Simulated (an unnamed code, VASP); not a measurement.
# In in VASP and in the unnamed code

File INCAR:

```
PREC = Accurate
ENCUT = 520
EDIFF = 1E-6
ISMEAR = 1
SIGMA = 1.0
LREAL = F
LASPH = T
NELM = 100
ALGO = Normal
ISIF = 2
LWAVE = F
LCHARG = T
GGA = CA
LELF = T
LVHAR = T
NBANDS = 12
```

The input KPOINTS:

```
Automatic mesh
0
Gamma
  12 12 14
```

Contents of POSCAR:

```
In
1.0
   -1.6019898026      1.6281983263      2.4755659685
    1.6281983263     -1.6019898026      2.4755659685
    1.5260503434      1.5260503434     -2.4583443292
In
1
Direct
    0.0000000000      0.0000000000      0.0000000000
```

Input for the unnamed code:

```yaml
crystal:
  lattice:
    - [-1.6019898026, 1.6281983263, 2.4755659685]
    - [1.6281983263, -1.6019898026, 2.4755659685]
    - [1.5260503434, 1.5260503434, -2.4583443292]
  atoms:
    - { symbol: In, position: [0.0, 0.0, 0.0] }
hamiltonian:
  xc: lda
  pseudopotentials:
    kind: paw
    paw:
      In: "pseudopotentials/In.paw"
basis:
  ecutwfc: 420
  fft_grid_basis: typed
kpoints:
  mp_grid: { grid: [12, 12, 14], shift: [0, 0, 0] }
magnetization:
  spin_polarized: false
scf:
  occupations: { method: methfessel_paxton, width: 1.0 }
  lower_state_search: "off"
output:
  stress: true
```

Alike in both runs: task single point; functional LDA; k mesh 12 × 12 × 14; occupations methfessel-paxton of order 1, width 1 eV; no spin polarisation.

```csv
,VASP,unnamed code
version,VASP 6.6.1,unnamed code
potentials or method,"VASP PAW LDA potentials, release 64 (In_d), cutoff 520 eV","plane waves (420 eV) with PAW, scalar-relativistic"
valence electrons in the cell,13,13
```

|  | VASP | unnamed code | unnamed code less VASP |
| --- | --- | --- | --- |
| pressure (GPa) | 0.0 | 0.0 | -0.03 |
| traceless stress, the component that is largest in VASP (GPa) | 0.15 | 0.15 | -0.001 |

LDA's correlation is that of Perdew and Zunger in VASP and of Perdew and Wang (1992) in the unnamed code.

How long it took:

- unnamed code: 4.5 s of wall time on 2 threads of an Arm Neoverse V1, started by `dft run input.yaml --threads 2 --pin off --max-ram 5120MiB --backend cpu --events-out ev --progress --plain --runs-dir out`.

Each time is that of a single run on a host shared with other jobs, which can slow it. A run may also have computed things that aren't shown. The unnamed code was a development build. These times show the scale of the cost.
